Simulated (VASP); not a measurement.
# SrCl2 (Fm-3m) in VASP: further runs

The runs below take SrCl2 through single point, with LDA.

Everything below comes from runs of VASP 6.6.1. Logs are shortened: lines on timing, memory, paths and dates and some standing lists are left out, and cuts for length are marked.

## Step 1: The cell of the first run

The structure is cubic, space group Fm-3m (No. 225). The conventional cell has a = 7.025 Å, b = 7.025 Å, c = 7.025 Å, α = 90.00°, β = 90.00°, γ = 90.00°. Sr (site symmetry m-3m) has 8 Cl at 3.04 Å within 4.0 Å. Cl (site symmetry -43m) has 4 Sr at 3.04 Å and 6 Cl at 3.51 Å within 4.0 Å.

## Step 2: Single point, LDA

Input file INCAR:

```
ALGO = Normal ; EDIFF = 1E-6
ENCUT = 520 ; ISIF = 2
ISMEAR = 0 ; LASPH = True
LCHARG = False ; LREAL = False
LWAVE = False ; NBANDS = 19
NELM = 100 ; PREC = Accurate
SIGMA = 0.05
```

Input file KPOINTS:

```
k-points
0
Gamma
  4 4 4
```

Input file POSCAR:

```
SrCl2
1.0
    0.0000000000      3.5124456053      3.5124456053
    3.5124456053      0.0000000000      3.5124456053
    3.5124456053      3.5124456053      0.0000000000
Sr Cl
1 2
Direct
    0.0000000000      0.0000000000      0.0000000000
    0.2500000000      0.2500000000      0.2500000000
    0.7500000000      0.7500000000      0.7500000000
```

Potentials or basis: VASP PAW LDA potentials, release 64 (Sr_sv, Cl).

Command:

```sh
> cat potpaw_LDA.64/Sr_sv/POTCAR potpaw_LDA.64/Cl/POTCAR > POTCAR
> mpirun -np 1 vasp_std > vasp.out
```

OUTCAR:

```text
EDIFF = 1E-6
   ENCUT = 520
   ISIF = 2
   ISMEAR = 0
   LASPH = True
   LREAL = False
   NELM = 100
   PREC = Accurate

 ion  position               nearest neighbor table
   1  0.000  0.000  0.000-   3 3.04   3 3.04   3 3.04   2 3.04   3 3.04   2 3.04   2 3.04   2 3.04

   2  0.250  0.250  0.250-   1 3.04   1 3.04   1 3.04   1 3.04
   3  0.750  0.750  0.750-   1 3.04   1 3.04   1 3.04   1 3.04

  LATTYP: Found a face centered cubic cell.
 ALAT       =     7.0248912106

  Lattice vectors:

 A1 = (   0.0000000000,   3.5124456053,   3.5124456053)
 A2 = (   3.5124456053,   0.0000000000,   3.5124456053)
 A3 = (   3.5124456053,   3.5124456053,   0.0000000000)

Analysis of symmetry for initial positions (statically):
=====================================================================
 Subroutine PRICEL returns:
 Original cell was already a primitive cell.

 Routine SETGRP: Setting up the symmetry group for a
 face centered cubic supercell.

 Subroutine GETGRP returns: Found 48 space group operations
 (whereof 48 operations were pure point group operations)
 out of a pool of 48 trial point group operations.

The static configuration has the point symmetry O_h .

Analysis of symmetry for dynamics (positions and initial velocities):
=====================================================================
 Subroutine PRICEL returns:
 Original cell was already a primitive cell.

 Routine SETGRP: Setting up the symmetry group for a
 face centered cubic supercell.

 Subroutine GETGRP returns: Found 48 space group operations
 (whereof 48 operations were pure point group operations)
 out of a pool of 48 trial point group operations.

The dynamic configuration has the point symmetry O_h .

 Subroutine INISYM returns: Found 48 space group operations
 (whereof 48 operations are pure point group operations),
 and found     1 'primitive' translations

----------------------------------------------------------------------------------------

                                     Primitive cell

  volume of cell :      86.6680

  direct lattice vectors                    reciprocal lattice vectors
     0.000000000  3.512445605  3.512445605    -0.142350959  0.142350959  0.142350959
     3.512445605  0.000000000  3.512445605     0.142350959 -0.142350959  0.142350959
     3.512445605  3.512445605  0.000000000     0.142350959  0.142350959 -0.142350959

  length of vectors
[... 66 lines left out ...]
   NELM   =    100;   NELMIN=  2; NELMDL= -5     # of ELM steps
   EDIFF  = 0.1E-05   stopping-criterion for ELM
   LREAL  =      F    real-space projection
   EDIFFG = 0.1E-04   stopping-criterion for IOM
   NSW    =      0    number of steps for IOM
   IBRION =     -1    ionic relax: 0-MD 1-quasi-New 2-CG
   NFREE  =      0    steps in history (QN), initial steepest desc. (CG)
   ISIF   =      2    stress and relaxation
   ISYM   =      2    0-nonsym 1-usesym 2-fastsym
   POTIM  = 0.5000    time-step for ionic-motion
   TEBEG  =    0.0;   TEEND  =   0.0 temperature during run
   PSTRESS=    0.0 pullay stress
   NELECT =      24.0000    total number of electrons
   NUPDOWN=      -1.0000    fix difference up-down
   EMIN   =  10.00;   EMAX   =-10.00  energy-range for DOS
   EFERMI =   0.00;   METHOD = LEGACY
   ISMEAR =     0;   SIGMA  =   0.05  broadening in eV -4-tet -1-fermi 0-gaus
   EFERMI_NEDOS =   21; number of points for ismear=-14 and -15
   IALGO  =     38    algorithm
   IMIX   =      4    mixing-type and parameters
     AMIX     =   0.40;   BMIX     =  1.00
     AMIX_MAG =   1.60;   BMIX_MAG =  1.00
  volume/ion in A,a.u.               =      28.89       194.95
  Fermi-wavevector in a.u.,A,eV,Ry     =   1.067069  2.016467 15.492073  1.138635
  Thomas-Fermi vector in A             =   2.202673
   LORBIT       =      0    0 simple, 1 ext, 2 COOP (PROOUT), +10 PAW based schemes
   GGA     = CA    functional components
   LHFCALC =     F    Hartree Fock is set to
   AEXX    =    0.0000 exact exchange contribution
   IVDW    =     0    specifies the selected vdW correction
   LEPSILON=     F    determine dielectric tensor
   LRPA    =     F    only Hartree local field effects (RPA)
 non-spin polarized calculation
 Gauss-broadening in eV      SIGMA  =   0.05
  energy-cutoff  :      520.00
  volume of cell :       86.67
 maximum number of plane-waves:      2346
 NGX is ok and might be reduce to    40
   NGX = 19   NGY = 19   NGZ = 19

 number of electron      23.9999997 magnetization

 Free energy of the ion-electron system (eV)
  ---------------------------------------------------
  ext. energy  EPLUGINS =         0.00000000
  ---------------------------------------------------
  free energy    TOTEN  =       -13.99243161 eV

  energy without entropy =      -13.99243161  energy(sigma->0) =      -13.99243161

 E-fermi :   0.0931     XC(G=0):  -8.7125

 val. band max:       -0.1744568880   @ k =   0.5000   0.5000   0.0000
 cond. band min:       4.6347740105   @ k =   0.0000   0.0000   0.0000
 fundamental gap:      4.8092308985
 Fermi energy:         0.0931264269

 k-point     1 :       0.0000    0.0000    0.0000
  band No.  band energies     occupation
      1     -32.9350      2.00000
      2     -15.0265      2.00000
      3     -15.0265      2.00000
      4     -15.0265      2.00000
      5     -13.3468      2.00000
      6     -12.5062      2.00000
[... 153 lines left out ...]
      6     -12.7041      2.00000
[... 11 lines left out ...]
     18       8.8475      0.00000
     19      10.0634      0.00000

------------------------ aborting loop because EDIFF is reached ----------------------------------------

  FORCE on cell =-STRESS in cart. coord.  units (eV):
  Direction    XX          YY          ZZ          XY          YZ          ZX
  --------------------------------------------------------------------------------------
  -------------------------------------------------------------------------------------
  Total       -1.8094852     -1.8094852     -1.8094852      0.0000000     -0.0000000      0.0000000
  in kB      -33.4508228    -33.4508228    -33.4508228      0.0000000     -0.0000000      0.0000000
  external PRESSURE =     -33.4508228 kB  Pullay stress =       0.0000000 kB

 VOLUME and BASIS-vectors are now :
 -----------------------------------------------------------------------------
  energy-cutoff  :      520.00
  volume of cell :       86.67
      direct lattice vectors                 reciprocal lattice vectors
     0.000000000  3.512445605  3.512445605    -0.142350959  0.142350959  0.142350959
     3.512445605  0.000000000  3.512445605     0.142350959 -0.142350959  0.142350959
     3.512445605  3.512445605  0.000000000     0.142350959  0.142350959 -0.142350959

 POSITION                                       TOTAL-FORCE (eV/Angst)
 -----------------------------------------------------------------------------------
      0.00000      0.00000      0.00000         0.000000     -0.000000      0.000000
      1.75622      1.75622      1.75622        -0.000000     -0.000000     -0.000000
      5.26867      5.26867      5.26867        -0.000000      0.000000      0.000000
 -----------------------------------------------------------------------------------
    total drift:                               -0.000000     -0.000000      0.000000

  FREE ENERGIE OF THE ION-ELECTRON SYSTEM (eV)
  ---------------------------------------------------
  free  energy   TOTEN  =       -13.9924316148 eV

  energy  without entropy=      -13.9924316148  energy(sigma->0) =      -13.99243161
```

Wall time 19 s (1 thread of AMD EPYC 7R13 (Zen 3), shared host); peak memory 0.15 GiB.

What came out:

| Property | Result |
| --- | --- |
| Free energy | -13.9924 eV |
| Pressure | -3.3 GPa |
| Band gap on the k mesh | 4.81 eV, indirect (least direct gap 5.15 eV) |

Levels at points of the mesh, in eV from the valence-band top:
| k point | band 9 | band 10 | band 11 | band 12 | band 13 | band 14 | band 15 | band 16 |
| --- | --- | --- | --- | --- | --- | --- | --- | --- |
| (0.00, 0.00, 0.00) | -2.12 | -0.34 | -0.34 | -0.34 | 4.81 | 5.83 | 5.83 | 8.67 |
| (0.50, 0.00, 0.00) | -1.53 | -1.34 | -1.05 | -1.05 | 6.42 | 6.42 | 7.22 | 7.41 |
| (0.50, 0.50, 0.00) | -1.88 | -0.41 | -0.41 | 0.00 | 5.16 | 6.75 | 7.30 | 7.78 |

A k mesh can miss the band edges. Expect the measured gap to be larger: semilocal functionals such as LDA lack the derivative discontinuity.

## Step 3: Single point, LDA (volume scaled by 1.000 of the coarse rest volume)

Input file INCAR:

```
SYSTEM = SrCl2
PREC = Accurate
ENCUT = 520
EDIFF = 1E-6
ISMEAR = 0
SIGMA = 0.02
LREAL = .False.
LASPH = .True.
NELM = 100
ALGO = Normal
ISIF = 2
LWAVE = .False.
LCHARG = .False.
GGA = CA
NBANDS = 19
```

Input file KPOINTS:

```
Automatic mesh
0
Gamma
  6 6 6
  0 0 0
```

Input file POSCAR:

```
SrCl2
1.0
    0.0000000000      3.3965000000      3.3965000000
    3.3965000000      0.0000000000      3.3965000000
    3.3965000000      3.3965000000      0.0000000000
Sr Cl
1 2
Direct
    0.0000000000      0.0000000000      0.0000000000
    0.2500000000      0.2500000000      0.2500000000
    0.7500000000      0.7500000000      0.7500000000
```

Potentials or basis: VASP PAW LDA potentials, release 64 (Sr_sv, Cl).

Command:

```sh
> cat potpaw_LDA.64/Sr_sv/POTCAR potpaw_LDA.64/Cl/POTCAR > POTCAR
> mpirun -np 1 vasp_std > vasp.out
```

OUTCAR:

```text
SYSTEM = SrCl2
   PREC = Accurate
   ENCUT = 520
   EDIFF = 1E-6
   ISMEAR = 0
   LREAL = .False.
   LASPH = .True.
   NELM = 100
   ISIF = 2
   GGA = CA

 ion  position               nearest neighbor table
   1  0.000  0.000  0.000-   3 2.94   3 2.94   3 2.94   2 2.94   3 2.94   2 2.94   2 2.94   2 2.94

   2  0.250  0.250  0.250-   1 2.94   1 2.94   1 2.94   1 2.94
   3  0.750  0.750  0.750-   1 2.94   1 2.94   1 2.94   1 2.94

  LATTYP: Found a face centered cubic cell.
 ALAT       =     6.7930000000

  Lattice vectors:

 A1 = (   0.0000000000,   3.3965000000,   3.3965000000)
 A2 = (   3.3965000000,   0.0000000000,   3.3965000000)
 A3 = (   3.3965000000,   3.3965000000,   0.0000000000)

Analysis of symmetry for initial positions (statically):
=====================================================================
 Subroutine PRICEL returns:
 Original cell was already a primitive cell.

 Routine SETGRP: Setting up the symmetry group for a
 face centered cubic supercell.

 Subroutine GETGRP returns: Found 48 space group operations
 (whereof 48 operations were pure point group operations)
 out of a pool of 48 trial point group operations.

The static configuration has the point symmetry O_h .
[... 153 lines left out ...]

 E-fermi :   0.6514     XC(G=0):  -9.1431

 val. band max:        0.5235024656   @ k =   0.5000   0.5000   0.0000
 cond. band min:       5.6152764480   @ k =   0.5000   0.5000   0.0000
 fundamental gap:      5.0917739824
 Fermi energy:         0.6513954711

 k-point     1 :       0.0000    0.0000    0.0000
  band No.  band energies     occupation
      1     -31.9370      2.00000
      2     -14.0790      2.00000
      3     -14.0790      2.00000
      4     -14.0790      2.00000
      5     -12.9805      2.00000
      6     -11.9169      2.00000
[... 329 lines left out ...]
      6     -11.9577      2.00000
[... 11 lines left out ...]
     18      10.3022      0.00000
     19      10.6669      0.00000

------------------------ aborting loop because EDIFF is reached ----------------------------------------

  FORCE on cell =-STRESS in cart. coord.  units (eV):
  Direction    XX          YY          ZZ          XY          YZ          ZX
  --------------------------------------------------------------------------------------
  -------------------------------------------------------------------------------------
  Total        0.1562082      0.1562082      0.1562082     -0.0000000     -0.0000000      0.0000000
  in kB        3.1936664      3.1936664      3.1936664     -0.0000000     -0.0000000      0.0000000
  external PRESSURE =       3.1936664 kB  Pullay stress =       0.0000000 kB

 VOLUME and BASIS-vectors are now :
 -----------------------------------------------------------------------------
  energy-cutoff  :      520.00
  volume of cell :       78.37
      direct lattice vectors                 reciprocal lattice vectors
     0.000000000  3.396500000  3.396500000    -0.147210364  0.147210364  0.147210364
     3.396500000  0.000000000  3.396500000     0.147210364 -0.147210364  0.147210364
     3.396500000  3.396500000  0.000000000     0.147210364  0.147210364 -0.147210364

 POSITION                                       TOTAL-FORCE (eV/Angst)
 -----------------------------------------------------------------------------------
      0.00000      0.00000      0.00000        -0.000000     -0.000000     -0.000000
      1.69825      1.69825      1.69825         0.000000      0.000000      0.000000
      5.09475      5.09475      5.09475        -0.000000      0.000000     -0.000000
 -----------------------------------------------------------------------------------
    total drift:                                0.000000      0.000000      0.000000

  FREE ENERGIE OF THE ION-ELECTRON SYSTEM (eV)
  ---------------------------------------------------
  free  energy   TOTEN  =       -14.0773503419 eV

  energy  without entropy=      -14.0773503419  energy(sigma->0) =      -14.07735034
```

OSZICAR:

```text
N       E                     dE             d eps       ncg     rms          rms(c)
DAV:   1     0.143478139501E+03    0.14348E+03   -0.11738E+04   608   0.115E+03
DAV:   2    -0.526551377404E+01   -0.14874E+03   -0.14376E+03   809   0.227E+02
DAV:   3    -0.140785818030E+02   -0.88131E+01   -0.87821E+01   757   0.551E+01
DAV:   4    -0.143830088197E+02   -0.30443E+00   -0.30400E+00   984   0.897E+00
DAV:   5    -0.143864488335E+02   -0.34400E-02   -0.34396E-02   833   0.964E-01    0.166E+01
DAV:   6    -0.141129316802E+02    0.27352E+00   -0.49224E-01   683   0.387E+00    0.106E+01
DAV:   7    -0.140829959398E+02    0.29936E-01   -0.29725E-01   779   0.330E+00    0.142E+00
DAV:   8    -0.140768048169E+02    0.61911E-02   -0.53708E-02   687   0.122E+00    0.331E-01
DAV:   9    -0.140771384618E+02   -0.33364E-03   -0.14170E-03   705   0.248E-01    0.120E-01
DAV:  10    -0.140773130556E+02   -0.17459E-03   -0.11371E-04   807   0.599E-02    0.295E-02
DAV:  11    -0.140773477040E+02   -0.34648E-04   -0.21864E-05   712   0.309E-02    0.187E-02
DAV:  12    -0.140773499093E+02   -0.22053E-05   -0.46800E-06   828   0.114E-02    0.485E-03
DAV:  13    -0.140773503419E+02   -0.43268E-06   -0.43707E-07   551   0.396E-03
   1 F= -.14077350E+02 E0= -.14077350E+02  d E =-.272990E-21
```

It took 23 s on 1 thread of AMD EPYC 7R13 (Zen 3), shared host; peak memory 0.14 GiB.

Results:

* Free energy: -14.0774 eV
* Pressure: 0.3 GPa
* Band gap on the k mesh: 5.09 eV, direct

Levels at points of the mesh, in eV from the valence-band top:
```csv
k point,band 8,band 9,band 10,band 11,band 12,band 13,band 14,band 15,band 16,band 17
"(0.00, 0.00, 0.00)",-2.49,-2.49,-0.38,-0.38,-0.38,5.19,5.76,5.76,8.84,8.84
"(0.50, 0.00, 0.00)",-1.87,-1.72,-1.53,-1.19,-1.19,6.48,6.48,7.54,7.57,8.83
"(0.50, 0.50, 0.00)",-2.12,-2.12,-0.49,-0.49,0.00,5.09,7.02,7.53,8.07,8.07
```
